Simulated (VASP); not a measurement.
A run of VASP 6.6.1 is set up as follows.

File INCAR:

```
ALGO = Normal
EDIFF = 1E-6
ENCUT = 520
GGA = RP
ISIF = 2
ISMEAR = -1
LASPH = T
LCHARG = F
LREAL = F
LWAVE = F
NBANDS = 12
NELM = 80
PREC = Accurate
SIGMA = 0.1
```

KPOINTS

```
k-points
0
Gamma
  17 17 17
```

File POSCAR:

```
Cr
1.0
    0.0000000000      1.8492328896      1.8492328896
    1.8492328896      0.0000000000      1.8492328896
    1.8492328896      1.8492328896      0.0000000000
Cr
1
Direct
    0.0000000000      0.0000000000      0.0000000000
```

Potentials or basis: VASP PAW PBE potentials, release 64 (Cr_pv).

Run with:

```sh
$ cat potpaw_PBE.64/Cr_pv/POTCAR > POTCAR
$ mpirun -np 1 vasp_std > vasp.out
```

Question: What does it give for the pressure?

Answer: -8.4 GPa.

Question: What does it give for the band gap on the k mesh?

Answer: Zero (band 6 reaches 11.91 eV, above the bottom of band 7 at 9.24 eV).

Caveat: the PAW data sets were made with another functional, which shifts forces and pressure a little; the run has no spin polarisation. Spin polarisation is off, so any magnetic state and its effect on volume and gap are missing.

Run time: the RPBE single point behind this took 21 s of wall time on one MPI rank of AMD EPYC 7R43 (Zen 3). The host was shared with other jobs, which can slow a run.
